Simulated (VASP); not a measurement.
# NaCl (Fm-3m) in VASP: notebook, part 2 of 2

VASP 6.6.1.

**4. Single point, PBEsol**

This run uses another cell than the first one, of 15.90 Å³/atom.

The input, INCAR:

```
PREC = Accurate
ENCUT = 500
EDIFF = 1E-6
ISMEAR = 0
SIGMA = 0.02
LREAL = F
LASPH = T
NELM = 120
ALGO = Normal
ISIF = 2
LWAVE = F
LCHARG = F
GGA = PS
NBANDS = 14
GGA_COMPAT = F
```

The input, KPOINTS:

```
Automatic mesh
0
Gamma
  12 12 12
```

The input, POSCAR:

```
NaCl
1.0
    0.0000000000      2.5145517522      2.5145517522
    2.5145517522      0.0000000000      2.5145517522
    2.5145517522      2.5145517522      0.0000000000
Na Cl
1 1
Direct
    0.0000000000      0.0000000000      0.0000000000
    0.5000000000      0.5000000000      0.5000000000
```

Potentials or basis: VASP PAW PBE potentials, release 64 (Na_pv, Cl).

On the command line:

```sh
$ cat potpaw_PBE.64/Na_pv/POTCAR potpaw_PBE.64/Cl/POTCAR > POTCAR
$ mpirun -np 1 vasp_std > vasp.out
```

OUTCAR:

```text
PREC = Accurate
   ENCUT = 500
   EDIFF = 1E-6
   ISMEAR = 0
   LREAL = F
   LASPH = T
   NELM = 120
   ISIF = 2
   GGA = PS

 ion  position               nearest neighbor table
   1  0.000  0.000  0.000-   2 2.51   2 2.51   2 2.51   2 2.51   2 2.51   2 2.51
   2  0.500  0.500  0.500-   1 2.51   1 2.51   1 2.51   1 2.51   1 2.51   1 2.51

  LATTYP: Found a face centered cubic cell.
 ALAT       =     5.0291035044

  Lattice vectors:

 A1 = (   0.0000000000,   2.5145517522,   2.5145517522)
 A2 = (   2.5145517522,   0.0000000000,   2.5145517522)
 A3 = (   2.5145517522,   2.5145517522,   0.0000000000)

Analysis of symmetry for initial positions (statically):
=====================================================================
 Subroutine PRICEL returns:
 Original cell was already a primitive cell.

 Routine SETGRP: Setting up the symmetry group for a
 face centered cubic supercell.

 Subroutine GETGRP returns: Found 48 space group operations
 (whereof 48 operations were pure point group operations)
 out of a pool of 48 trial point group operations.

The static configuration has the point symmetry O_h .

Analysis of symmetry for dynamics (positions and initial velocities):
=====================================================================
 Subroutine PRICEL returns:
 Original cell was already a primitive cell.

 Routine SETGRP: Setting up the symmetry group for a
 face centered cubic supercell.

 Subroutine GETGRP returns: Found 48 space group operations
 (whereof 48 operations were pure point group operations)
 out of a pool of 48 trial point group operations.

The dynamic configuration has the point symmetry O_h .

 Subroutine INISYM returns: Found 48 space group operations
 (whereof 48 operations are pure point group operations),
 and found     1 'primitive' translations

----------------------------------------------------------------------------------------

                                     Primitive cell

  volume of cell :      31.7989

  direct lattice vectors                    reciprocal lattice vectors
[... 119 lines left out ...]
 Gauss-broadening in eV      SIGMA  =   0.02
  energy-cutoff  :      500.00
  volume of cell :       31.80
 maximum number of plane-waves:       869
 NGX is ok and might be reduce to    28

 number of electron      13.9999993 magnetization

 Free energy of the ion-electron system (eV)
  ---------------------------------------------------
  ext. energy  EPLUGINS =         0.00000000
  ---------------------------------------------------
  free energy    TOTEN  =        -6.48630060 eV

  energy without entropy =       -6.48630060  energy(sigma->0) =       -6.48630060

 E-fermi :   1.8636     XC(G=0):  -9.9416

 val. band max:        1.7548023930   @ k =   0.0000   0.0000   0.0000
 cond. band min:       8.3401963210   @ k =   0.0000   0.0000   0.0000
 fundamental gap:      6.5853939280
 Fermi energy:         1.8636212361

 k-point     1 :       0.0000    0.0000    0.0000
  band No.  band energies     occupation
      1     -18.5518      2.00000
      2     -18.5518      2.00000
      3     -18.5518      2.00000
      4     -12.0006      2.00000
      5       1.7548      2.00000
      6       1.7548      2.00000
      7       1.7548      2.00000
      8       8.3402      0.00000
      9      12.8606      0.00000
     10      12.8606      0.00000
     11      12.8606      0.00000
     12      15.6169      0.00000
     13      15.6169      0.00000
     14      17.5383      0.00000
[... 377 lines left out ...]
      1     -18.6800      2.00000
      2     -18.5786      2.00000
      3     -18.5631      2.00000
      4     -11.0416      2.00000
      5      -1.2670      2.00000
      6       0.5864      2.00000
      7       1.1098      2.00000
      8      10.2002      0.00000
      9      12.4949      0.00000
     10      14.0356      0.00000
     11      14.2282      0.00000
     12      18.0681      0.00000
     13      19.0294      0.00000
     14      21.0972      0.00000

 [... further k-points ...]

------------------------ aborting loop because EDIFF is reached ----------------------------------------

  FORCE on cell =-STRESS in cart. coord.  units (eV):
  Direction    XX          YY          ZZ          XY          YZ          ZX
  --------------------------------------------------------------------------------------
  -------------------------------------------------------------------------------------
  Total        3.6114566      3.6114566      3.6114566      0.0000000      0.0000000      0.0000000
  in kB      181.9622311    181.9622311    181.9622311      0.0000000      0.0000000      0.0000000
  external PRESSURE =     181.9622311 kB  Pullay stress =       0.0000000 kB

 VOLUME and BASIS-vectors are now :
 -----------------------------------------------------------------------------
  energy-cutoff  :      500.00
  volume of cell :       31.80
      direct lattice vectors                 reciprocal lattice vectors
     0.000000000  2.514551752  2.514551752    -0.198842597  0.198842597  0.198842597
     2.514551752  0.000000000  2.514551752     0.198842597 -0.198842597  0.198842597
     2.514551752  2.514551752  0.000000000     0.198842597  0.198842597 -0.198842597

 POSITION                                       TOTAL-FORCE (eV/Angst)
 -----------------------------------------------------------------------------------
      0.00000      0.00000      0.00000         0.000000      0.000000      0.000000
      2.51455      2.51455      2.51455        -0.000000     -0.000000     -0.000000
 -----------------------------------------------------------------------------------
    total drift:                                0.000000      0.000000      0.000000

  FREE ENERGIE OF THE ION-ELECTRON SYSTEM (eV)
  ---------------------------------------------------
  free  energy   TOTEN  =        -6.4863006046 eV

  energy  without entropy=       -6.4863006046  energy(sigma->0) =       -6.48630060
```

It took 28 s on 1 thread of AMD EPYC (Zen 3), shared host; peak memory 0.13 GiB.

What came out:

```yaml
Free_energy: -6.4863 eV
Pressure: 18.2 GPa
Band_gap_on_the_k_mesh: 6.59 eV
```

Caveat: the cell stands under pressure; the PAW data sets were made with another functional, which shifts forces and pressure a little.

**5. Overview**

```tsv
cell	gap on the mesh (eV)	pressure (GPa)
a = 3.730 Å, angles 60.0°, 2 atoms	5.79	7.2
a = 3.260 Å, angles 60.0°, 2 atoms	6.22	60.8
a = 3.556 Å, angles 60.0°, 2 atoms	6.59	18.2
```

Alike in all rows: task single point; level PBEsol; potentials or basis VASP PAW PBE potentials, release 64 (Na_pv, Cl); no spin polarisation; k mesh 12 × 12 × 12; cutoff (eV) 500; smearing gaussian 0.02 eV.

Caveats: the cell stands under pressure; the PAW data sets were made with another functional, which shifts forces and pressure a little.

Absolute energies hang on the potentials; compare differences alone.
